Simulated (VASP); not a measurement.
Set up this calculation in VASP 6.6.1, as the native input.

- Task: single point
- Functional: RPBE
- Potentials or basis: VASP PAW PBE potentials, release 64 (H)
- Cutoff: 520 eV
- k mesh: 1 × 1 × 1
- Occupations: fermi-dirac, width 0.01 eV
- Spin: no spin polarisation
- Dipole correction: no
- Further INCAR settings: ALGO = Normal; EDIFF = 1e-06; NBANDS = 8

The structure of H2 lies in POSCAR:

```
H
1.0
   12.0000000000      0.0000000000      0.0000000000
    0.0000000000     12.3000000000      0.0000000000
    0.0000000000      0.0000000000     12.6000000000
H
2
Direct
    0.5000000000      0.5000000000      0.4703577148
    0.5000000000      0.5000000000      0.5296422852
```

One way to write it, as run:

INCAR

```
PREC = Accurate
ENCUT = 520
EDIFF = 1E-6
ISMEAR = -1
SIGMA = 0.01
LREAL = False
LASPH = True
NELM = 60
ALGO = Normal
ISIF = 2
LWAVE = False
LCHARG = False
GGA = RP
NBANDS = 8
```

KPOINTS

```
regular mesh
0
Gamma
  1 1 1
```

Potentials or basis: VASP PAW PBE potentials, release 64 (H).

Launch:

```sh
$ cat potpaw_PBE.64/H/POTCAR > POTCAR
$ mpirun -np 1 vasp_gam > vasp.out
```

It gave:

| Item | Value |
| --- | --- |
| Largest force | 0.015 eV/Å |
| Gap between the frontier levels | 10.24 eV |

Caveat: the PAW data sets were made with another functional, which shifts forces and pressure a little.

It took 50 s on 1 thread of Intel(R) Xeon(R) 6975P-C (Granite Rapids), on a shared host, peak memory 1.2 GiB.
